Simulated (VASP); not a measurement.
Ho4S: single point with PBE

Crystal: Ho4S.

```
CELL_PARAMETERS angstrom
1.82077 1.05122 12.16200
-1.82077 1.05122 12.16200
0.00000 -2.10244 12.16200
ATOMIC_POSITIONS crystal
Ho 0.61921 0.61921 0.61921
Ho 0.20590 0.20590 0.20590
Ho 0.79410 0.79410 0.79410
Ho 0.38079 0.38079 0.38079
S 0.00000 0.00000 0.00000
```

The cell was generated, and may not be a known phase.

```yaml
Program: VASP 6.6.1
Task: single point
Functional: PBE
Potentials_or_basis: VASP PAW PBE potentials, release 64 (Ho_3, S), 4f in core
Cutoff: 500 eV
k_mesh: 6 × 6 × 6
Occupations: gaussian, width 0.1 eV
Spin: no spin polarisation
Dipole_correction: no
Further_INCAR_settings: ALGO = Normal; EDIFF = 1e-06; NBANDS = 29
```

| Quantity | Value |
| --- | --- |
| Pressure | 0.1 GPa |
| Largest force | 0.026 eV/Å |
| Band gap on the k mesh | zero (bands 21 and 22 overlap by 0.67 eV) |

Forces in eV/Å, atoms in the order of the input:
```
Ho   0.000  0.000 -0.026
Ho   0.000  0.000 -0.010
Ho   0.000  0.000  0.010
Ho   0.000  0.000  0.026
S    0.000  0.000  0.000
```

Stress tensor (GPa, compression positive):
```
0.18 0.00 0.00
0.00 0.18 0.00
0.00 0.00 0.03
```

Levels at points of the mesh, in eV from the Fermi level:
```
           k point  band 18  band 19  band 20  band 21  band 22  band 23  band 24  band 25
(0.00, 0.00, 0.00)    -3.07    -2.09    -0.37     0.38     1.28     1.28     1.54     1.75
(0.50, 0.00, 0.00)    -1.66    -1.59    -0.69    -0.40     0.14     0.28     0.96     1.46
(0.50, 0.50, 0.00)    -1.79    -1.40    -0.81    -0.39     0.25     0.37     0.42     1.49
(0.50, 0.50, 0.50)    -3.50    -1.82    -0.35     0.59     1.01     1.26     1.26     1.81
```

Wall time 14 min on 1 thread of Intel(R) Xeon(R) 6975P-C (Granite Rapids), with other jobs on the host, peak memory 1.3 GiB.

Caveat: spin-orbit coupling is left out, which moves the levels of the heavy elements; the 4f electrons are frozen in the core, so they carry no moment and show no levels; the run has no spin polarisation. With open d or f shells a metallic result of PBE can be an artefact of self-interaction; +U or a hybrid may open a gap.
